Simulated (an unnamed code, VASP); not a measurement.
# One calculation of CaHI, two programs

```
CELL_PARAMETERS angstrom
4.07100 0.00000 0.00000
0.00000 4.07100 0.00000
0.00000 0.00000 8.94100
ATOMIC_POSITIONS crystal
Ca 0.00000 0.50000 0.16000
Ca 0.50000 0.00000 0.84000
H 0.00000 0.00000 0.00000
H 0.50000 0.50000 0.00000
I 0.00000 0.50000 0.67500
I 0.50000 0.00000 0.32500
```

Alike in both runs: task single point; functional r2SCAN; k mesh 4 × 4 × 2; no spin polarisation.

```csv
,VASP,unnamed code
version,VASP 6.6.1,unnamed code
potentials or method,"VASP PAW PBE potentials, release 64 (Ca_sv, H, I), cutoff 520 eV","plane waves, PAW"
occupations,"gaussian, width 0.01 eV",fixed
valence electrons in the cell,36,56
```

|  | VASP | unnamed code | unnamed code less VASP |
| --- | --- | --- | --- |
| pressure (GPa) | -1.3 | -1.4 | -0.09 |
| traceless stress, the component that is largest in VASP (GPa) | -0.47 | -0.43 | +0.037 |

VASP's potentials were made for PBE, not for r2SCAN. VASP's potentials hold 36 valence electrons a cell and the unnamed code's 56, so a difference there can come from the potentials and not from the codes.

Neither program's run includes spin-orbit coupling.
